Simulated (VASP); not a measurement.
# Bi2TeO3 (P-62m) in VASP: further runs

The runs below take Bi2TeO3 through single point, relaxation of cell and atoms, with PBE.

Everything below comes from runs of VASP 6.6.1. Logs are shortened: lines on timing, memory, paths and dates and some standing lists are left out, and cuts for length are marked.

## 1. The cell of the first run

It takes space group P-62m (No. 189, hexagonal). The conventional cell has a = 4.036 Å, b = 4.036 Å, c = 8.965 Å, α = 90.00°, β = 90.00°, γ = 120.00°. Within 2.8 Å of Bi (site symmetry 3m) lie 3 O at 2.09 Å. Within 4.1 Å of Te (site symmetry -62m) lie 2 Bi at 2.99 Å and 6 Te at 4.04 Å. O (site symmetry m2m) has 2 Bi at 2.09 Å and 6 O at 2.24 to 2.53 Å within 2.8 Å.

The cell was generated, and may not be a known phase.

## 2. Single point, PBE

Input file INCAR:

```
  ALGO = Normal
  EDIFF = 1E-6
  ENCUT = 520
  GGA = PE
  ISIF = 2
  ISMEAR = 0
  LASPH = True
  LCHARG = False
  LREAL = False
  LWAVE = False
  NBANDS = 36
  NELM = 80
  PREC = Accurate
  SIGMA = 0.1
```

Input file KPOINTS:

```
k-points
0
Gamma
  6 6 2
```

Input file POSCAR:

```
Bi2TeO3
1.0
    4.0357366200      0.0000000000      0.0000000000
   -2.0178683100      3.4950504400      0.0000000000
    0.0000000000      0.0000000000      8.9652068100
Bi Te O
2 1 3
Direct
    0.0000000000      0.0000000000      0.1663628100
    0.0000000000      0.0000000000      0.8336371900
    0.0000000000      0.0000000000      0.5000000000
    0.3623560000      0.0000000000      0.0000000000
    0.0000000000      0.3623560000      0.0000000000
    0.6376440000      0.6376440000      0.0000000000
```

Potentials or basis: VASP PAW PBE potentials, release 64 (Bi_d, Te, O).

On the command line:

```
$ cat potpaw_PBE.64/Bi_d/POTCAR potpaw_PBE.64/Te/POTCAR potpaw_PBE.64/O/POTCAR > POTCAR
$ mpirun -np 1 vasp_std > vasp.out
```

OUTCAR:

```text
EDIFF = 1E-6
   ENCUT = 520
   GGA = PE
   ISIF = 2
   ISMEAR = 0
   LASPH = True
   LREAL = False
   NELM = 80
   PREC = Accurate

 ion  position               nearest neighbor table
   1  0.000  0.000  0.166-   4 2.09   5 2.09   6 2.09   2 2.98   3 2.99
   2  0.000  0.000  0.834-   4 2.09   5 2.09   6 2.09   1 2.98   3 2.99
   3  0.000  0.000  0.500-   1 2.99   2 2.99
   4  0.362  0.000  0.000-   1 2.09   2 2.09
   5  0.000  0.362  0.000-   1 2.09   2 2.09
   6  0.638  0.638  0.000-   1 2.09   2 2.09

  LATTYP: Found a hexagonal cell.
 ALAT       =     4.0357366200
 C/A-ratio  =     2.2214548803

  Lattice vectors:

 A1 = (   4.0357366200,   0.0000000000,   0.0000000000)
 A2 = (  -2.0178683100,   3.4950504400,   0.0000000000)
 A3 = (   0.0000000000,   0.0000000000,   8.9652068100)

Analysis of symmetry for initial positions (statically):
=====================================================================
 Subroutine PRICEL returns:
 Original cell was already a primitive cell.

 Routine SETGRP: Setting up the symmetry group for a
 hexagonal supercell.

 Subroutine GETGRP returns: Found 12 space group operations
 (whereof 12 operations were pure point group operations)
 out of a pool of 24 trial point group operations.

The static configuration has the point symmetry D_3h.

Analysis of symmetry for dynamics (positions and initial velocities):
=====================================================================
 Subroutine PRICEL returns:
 Original cell was already a primitive cell.

 Routine SETGRP: Setting up the symmetry group for a
 hexagonal supercell.

 Subroutine GETGRP returns: Found 12 space group operations
 (whereof 12 operations were pure point group operations)
 out of a pool of 24 trial point group operations.

The dynamic configuration has the point symmetry D_3h.

 Subroutine INISYM returns: Found 12 space group operations
 (whereof 12 operations are pure point group operations),
 and found     1 'primitive' translations

----------------------------------------------------------------------------------------

                                     Primitive cell

  volume of cell :     126.4552

  direct lattice vectors                    reciprocal lattice vectors
     4.035736620  0.000000000  0.000000000     0.247786239  0.143059452  0.000000000
    -2.017868310  3.495050440  0.000000000     0.000000000  0.286118904  0.000000000
     0.000000000  0.000000000  8.965206810     0.000000000  0.000000000  0.111542324

  length of vectors
     4.035736620  4.035736624  8.965206810     0.286118904  0.286118904  0.111542324

  position of ions in fractional coordinates (direct lattice)
     0.000000000  0.000000000  0.166362810
     0.000000000  0.000000000  0.833637190
     0.000000000  0.000000000  0.500000000
     0.362356000  0.000000000  0.000000000
     0.000000000  0.362356000  0.000000000
     0.637644000  0.637644000  0.000000000

  ion indices of the primitive-cell ions
   primitive index   ion index
                 1           1
                 2           2
                 3           3
                 4           4
                 5           5
                 6           6

----------------------------------------------------------------------------------------

 KPOINTS: k-points

Automatic generation of k-mesh.
 Grid dimensions read from file:
 generate k-points for:    6    6    2

 Generating k-lattice:

  Cartesian coordinates                     Fractional coordinates (reciprocal lattice)
     0.041297707  0.023843242  0.000000000     0.166666667  0.000000000  0.000000000
     0.000000000  0.047686484  0.000000000     0.000000000  0.166666667  0.000000000
     0.000000000  0.000000000  0.055771162     0.000000000  0.000000000  0.500000000

  Length of vectors
     0.047686484  0.047686484  0.055771162

  Shift w.r.t. Gamma in fractional coordinates (k-lattice)
     0.000000000  0.000000000  0.000000000

 Subroutine IBZKPT returns following result:
 ===========================================

 Found     14 irreducible k-points:

 Following reciprocal coordinates:
            Coordinates               Weight
  0.000000  0.000000  0.000000      1.000000
  0.166667 -0.000000  0.000000      6.000000
  0.333333 -0.000000  0.000000      6.000000
  0.500000 -0.000000  0.000000      3.000000
  0.166667  0.166667  0.000000      6.000000
  0.333333  0.166667  0.000000     12.000000
  0.333333  0.333333  0.000000      2.000000
  0.000000  0.000000  0.500000      1.000000
  0.166667 -0.000000  0.500000      6.000000
  0.333333 -0.000000  0.500000      6.000000
  0.500000 -0.000000  0.500000      3.000000
  0.166667  0.166667  0.500000      6.000000
  0.333333  0.166667  0.500000     12.000000
  0.333333  0.333333  0.500000      2.000000
   k-points           NKPTS =     14   k-points in BZ     NKDIM =     14   number of bands    NBANDS=     36
   number of dos      NEDOS =    301   number of ions     NIONS =      6
   total plane-waves  NPLWV =  63000
   dimension x,y,z NGX =    30 NGY =   30 NGZ =   70
   dimension x,y,z NGXF=    60 NGYF=   60 NGZF=  140
   ions per type =               2   1   3
   NGX,Y,Z   is equivalent  to a cutoff of  12.36, 12.36, 12.98 a.u.
   NGXF,Y,Z  is equivalent  to a cutoff of  24.72, 24.72, 25.96 a.u.
 SYSTEM =  unknown system
   PREC   = accura    normal or accurate (medium, high low for compatibility)
   ISTART =      0    job   : 0-new  1-cont  2-samecut
   ICHARG =      2    charge: 1-file 2-atom 10-const
   ISPIN  =      1    spin polarized calculation?
   LNONCOLLINEAR =      F non collinear calculations
   LSORBIT =      F    spin-orbit coupling
   LASPH  =      T    aspherical Exc in radial PAW
   ENCUT  =  520.0 eV  38.22 Ry    6.18 a.u.   7.50  7.50 16.67*2*pi/ulx,y,z
   NELM   =     80;   NELMIN=  2; NELMDL= -5     # of ELM steps
   EDIFF  = 0.1E-05   stopping-criterion for ELM
   LREAL  =      F    real-space projection
   EDIFFG = 0.1E-04   stopping-criterion for IOM
   NSW    =      0    number of steps for IOM
   IBRION =     -1    ionic relax: 0-MD 1-quasi-New 2-CG
   NFREE  =      0    steps in history (QN), initial steepest desc. (CG)
   ISIF   =      2    stress and relaxation
   ISYM   =      2    0-nonsym 1-usesym 2-fastsym
   POTIM  = 0.5000    time-step for ionic-motion
   TEBEG  =    0.0;   TEEND  =   0.0 temperature during run
   PSTRESS=    0.0 pullay stress
   NELECT =      54.0000    total number of electrons
   NUPDOWN=      -1.0000    fix difference up-down
   EMIN   =  10.00;   EMAX   =-10.00  energy-range for DOS
   EFERMI =   0.00;   METHOD = LEGACY
   ISMEAR =     0;   SIGMA  =   0.10  broadening in eV -4-tet -1-fermi 0-gaus
   EFERMI_NEDOS =   21; number of points for ismear=-14 and -15
   IALGO  =     38    algorithm
   IMIX   =      4    mixing-type and parameters
     AMIX     =   0.40;   BMIX     =  1.00
     AMIX_MAG =   1.60;   BMIX_MAG =  1.00
  volume/ion in A,a.u.               =      21.08       142.23
  Fermi-wavevector in a.u.,A,eV,Ry     =   1.232804  2.329661 20.678198  1.519805
  Thomas-Fermi vector in A             =   2.367559
   LORBIT       =      0    0 simple, 1 ext, 2 COOP (PROOUT), +10 PAW based schemes
   GGA     = PE    functional components
   LHFCALC =     F    Hartree Fock is set to
   AEXX    =    0.0000 exact exchange contribution
   IVDW    =     0    specifies the selected vdW correction
   LEPSILON=     F    determine dielectric tensor
   LRPA    =     F    only Hartree local field effects (RPA)
 non-spin polarized calculation
 Gauss-broadening in eV      SIGMA  =   0.10
  energy-cutoff  :      520.00
  volume of cell :      126.46
 maximum number of plane-waves:      3430
 NGX is ok and might be reduce to    30

 number of electron      53.9999999 magnetization

 Free energy of the ion-electron system (eV)
  ---------------------------------------------------
  ext. energy  EPLUGINS =         0.00000000
  ---------------------------------------------------
  free energy    TOTEN  =       -23.04668990 eV

  energy without entropy =      -23.00513940  energy(sigma->0) =      -23.02591465

 E-fermi :   5.7978     XC(G=0):  -9.5883

 val. band max:        5.7859601141   @ k =   0.3333   0.1667   0.5000
 cond. band min:       5.8409057428   @ k =   0.1667  -0.0000   0.5000
 fundamental gap:      0.0549456287
 Fermi energy:         5.7977872270

 k-point     1 :       0.0000    0.0000    0.0000
  band No.  band energies     occupation
      1     -18.0923      2.00000
      2     -18.0923      2.00000
      3     -18.0235      2.00000
      4     -17.7663      2.00000
      5     -17.7663      2.00000
      6     -17.7283      2.00000
[... 28 lines left out ...]
     35      10.8986      0.00000
     36      13.8347      0.00000

 k-point     2 :       0.1667   -0.0000    0.0000
  band No.  band energies     occupation
      1     -18.1301      2.00000
      2     -18.1001      2.00000
      3     -18.0038      2.00000
      4     -17.7664      2.00000
      5     -17.7583      2.00000
      6     -17.7296      2.00000
[... 28 lines left out ...]
     35      12.3663      0.00000
     36      13.1647      0.00000

 k-point     3 :       0.3333   -0.0000    0.0000
  band No.  band energies     occupation
      1     -18.1824      2.00000
      2     -18.1158      2.00000
      3     -17.9839      2.00000
      4     -17.7668      2.00000
      5     -17.7427      2.00000
      6     -17.7331      2.00000
[... 28 lines left out ...]
     35      11.9511      0.00000
     36      12.8450      0.00000
[... 352 lines left out ...]
 k-point    13 :       0.3333    0.1667    0.5000
  band No.  band energies     occupation
      1     -18.1915      2.00000
      2     -18.1368      2.00000
      3     -17.9758      2.00000
      4     -17.7613      2.00000
      5     -17.7404      2.00000
      6     -17.7294      2.00000
[... 28 lines left out ...]
     35      12.1621      0.00000
     36      13.2588      0.00000

 k-point    14 :       0.3333    0.3333    0.5000
  band No.  band energies     occupation
      1     -18.1716      2.00000
      2     -18.1716      2.00000
      3     -17.9719      2.00000
      4     -17.7486      2.00000
      5     -17.7486      2.00000
      6     -17.7191      2.00000
[... 28 lines left out ...]
     35      12.6410      0.00000
     36      14.0819      0.00000

------------------------ aborting loop because EDIFF is reached ----------------------------------------

  FORCE on cell =-STRESS in cart. coord.  units (eV):
  Direction    XX          YY          ZZ          XY          YZ          ZX
  --------------------------------------------------------------------------------------
  -------------------------------------------------------------------------------------
  Total       16.1193403     16.1193403     12.1064417      0.0000000      0.0000000      0.0000000
  in kB      204.2308148    204.2308153    153.3876948      0.0000000      0.0000000      0.0000000
  external PRESSURE =     187.2831083 kB  Pullay stress =       0.0000000 kB

 VOLUME and BASIS-vectors are now :
 -----------------------------------------------------------------------------
  energy-cutoff  :      520.00
  volume of cell :      126.46
      direct lattice vectors                 reciprocal lattice vectors
     4.035736620  0.000000000  0.000000000     0.247786239  0.143059452  0.000000000
    -2.017868310  3.495050440  0.000000000     0.000000000  0.286118904  0.000000000
     0.000000000  0.000000000  8.965206810     0.000000000  0.000000000  0.111542324

 POSITION                                       TOTAL-FORCE (eV/Angst)
 -----------------------------------------------------------------------------------
      0.00000      0.00000      1.49148         0.000000     -0.000000      1.607656
      0.00000      0.00000      7.47373         0.000000     -0.000000     -1.607656
      0.00000      0.00000      4.48260         0.000000     -0.000000      0.000000
      1.46237      0.00000      0.00000         0.858562     -0.000000      0.000000
     -0.73119      1.26645      0.00000        -0.429281      0.743536      0.000000
      1.28668      2.22860      0.00000        -0.429281     -0.743536     -0.000000
 -----------------------------------------------------------------------------------
    total drift:                                0.000001      0.000001     -0.000000

  FREE ENERGIE OF THE ION-ELECTRON SYSTEM (eV)
  ---------------------------------------------------
  free  energy   TOTEN  =       -23.0466898952 eV

  energy  without entropy=      -23.0051394040  energy(sigma->0) =      -23.02591465
```

Run time: 74 s. Hardware: 1 thread of Oxide Virtual Turin-like, shared host; peak memory 0.23 GiB.

Results:

```
Free energy            : -23.0467 eV
Pressure               : 18.7 GPa
Largest force          : 1.608 eV/Å
Band gap on the k mesh : zero (bands 27 and 28 overlap by 0.68 eV)
```

Forces on the atoms (eV/Å):
```
Bi   0.000  0.000  1.608
Bi   0.000  0.000 -1.608
Te   0.000  0.000  0.000
O    0.859  0.000  0.000
O   -0.429  0.744  0.000
O   -0.429 -0.744  0.000
```

Levels at points of the mesh, in eV from the Fermi level:
```csv
k point,band 25,band 26,band 27,band 28,band 29,band 30
"(0.00, 0.00, 0.00)",0.47,0.47,0.57,0.57,3.49,3.49
"(0.50, 0.00, 0.00)",-1.30,-0.74,-0.34,0.22,0.39,0.89
"(0.00, 0.00, 0.50)",0.48,0.48,0.57,0.57,3.79,3.79
"(0.50, 0.00, 0.50)",-1.72,-0.79,-0.28,-0.11,-0.04,1.97
```

Caveat: the stress differs along the axes, from 15 to 20 GPa; spin-orbit coupling is left out, which moves the levels of the heavy elements; forces of over 1 eV/Å act on the atoms, so gaps and moduli don't describe the material at rest.

[end of part 1 of 2]

The gap in the log of VASP goes by the Fermi energy; the results here count the filled bands.